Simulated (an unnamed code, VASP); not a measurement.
Two plane-wave programs on AlRu

INCAR

```
ALGO     = Normal         # electronic algorithm
EDIFF    = 1E-7           # SCF threshold, eV
EDIFFG   = -0.04          # ionic threshold
ENCUT    = 560            # plane-wave cutoff, eV
GGA      = PE             # functional
GGA_COMPAT= False        
IBRION   = 2              # ionic algorithm
ISIF     = 3              # what is computed and relaxed
ISMEAR   = 0              # smearing method
ISYM     = 0            
LASPH    = True           # aspherical terms in the spheres
LCHARG   = False          # write CHGCAR
LREAL    = False          # projectors in reciprocal space
LWAVE    = False          # write WAVECAR
NELM     = 120            # most SCF steps
NELMIN   = 4            
NSW      = 90             # ionic steps
PREC     = Accurate       # precision mode
SIGMA    = 0.1            # smearing width, eV
```

Contents of KPOINTS:

```
k-points
0
Gamma
  3 3 3
```

File POSCAR:

```
AlRu
1.0
    4.9432430000     -0.0468630000      0.1912350000
   -0.0468630000      4.8104130000      0.2863510000
    0.1912350000      0.2863510000      4.9503410000
Al Ru
4 4
Direct
    0.7790995009      0.0478982608      0.5874709731
    0.1238377529      0.6551376213      0.1176173940
    0.5108728898      0.6645021493      0.7995561314
    0.3708876234      0.1803170469      0.8891437966
    0.0393580369      0.5246841640      0.6379755904
    0.2936150439      0.0528360212      0.4103019456
    0.8506143957      0.1134870825      0.0738402987
    0.6047697069      0.5744189097      0.3003383412
```

Input for the unnamed code:

```yaml
crystal:
  lattice:
    - [4.943243, -0.046863, 0.191235]
    - [-0.046863, 4.810413, 0.286351]
    - [0.191235, 0.286351, 4.950341]
  atoms:
    - { symbol: Al, position: [0.7790995009, 0.0478982608, 0.5874709731] }
    - { symbol: Al, position: [0.1238377529, 0.6551376213, 0.117617394] }
    - { symbol: Al, position: [0.5108728898, 0.6645021493, 0.7995561314] }
    - { symbol: Al, position: [0.3708876234, 0.1803170469, 0.8891437966] }
    - { symbol: Ru, position: [0.0393580369, 0.524684164, 0.6379755904] }
    - { symbol: Ru, position: [0.2936150439, 0.0528360212, 0.4103019456] }
    - { symbol: Ru, position: [0.8506143957, 0.1134870825, 0.0738402987] }
    - { symbol: Ru, position: [0.6047697069, 0.5744189097, 0.3003383412] }
  symmetry: { detect: false }
basis:
  ecutwfc: 420
kpoints:
  mp_grid: { grid: [3, 3, 3], shift: [0.0, 0.0, 0.0] }
hamiltonian:
  xc: pbe
scf:
  occupations: { method: gaussian, width: 0.1 }
  lower_state_search: "off"
output:
  forces: true
  stress: true
  eigenvalues: true
relax:
  adjacent_minimum: "off"
  f_tol: 0.04
  max_steps: 70
  cell: { stress_tol: 0.3 }
```

Alike in both runs: task relaxation of cell and atoms; functional PBE; k mesh 3 × 3 × 3; occupations gaussian, width 0.1 eV; no spin polarisation.

```csv
,VASP,unnamed code
version,VASP 6.6.1,unnamed code
potentials or method,"VASP PAW PBE potentials, release 64 (Al, Ru_sv)","scalar-relativistic, plane waves, PAW"
plane-wave cutoff (eV),560,420
valence electrons in the cell,76,76
```

```csv
,VASP,unnamed code,unnamed code less VASP
"gap on the k mesh at the Fermi level, each at its own relaxed structure (eV)",none,none,-
relaxed volume (Å³/atom),13.94,13.97,+0.028
relaxed length of the cell vector where the two differ most in proportion (Å),4.905,4.912,+0.0072
```

A gap of «none» marks a metal or a gap that the smearing closes.

The k mesh is coarse, so the values compare programs but aren't converged.

How long it took:

|  | unnamed code | VASP |
| --- | --- | --- |
| wall time | 71 s | not given |
| run on | 2 threads | 1 core |
| processor | Intel Xeon at 2.5 GHz (Skylake/Cascade Lake) | Intel Xeon Platinum 8375C (Ice Lake) |
| launch command | `dft run input.yaml --threads 2 --pin off --max-ram 5120MiB --backend cpu --events-out ev --progress --plain --runs-dir out` | `mpirun -np 1 vasp_std > vasp.out` |

Each run was timed once on a host shared with other jobs, which can slow it. The unnamed code's time covers its whole relaxation, of 10 steps. The unnamed code was a development build.
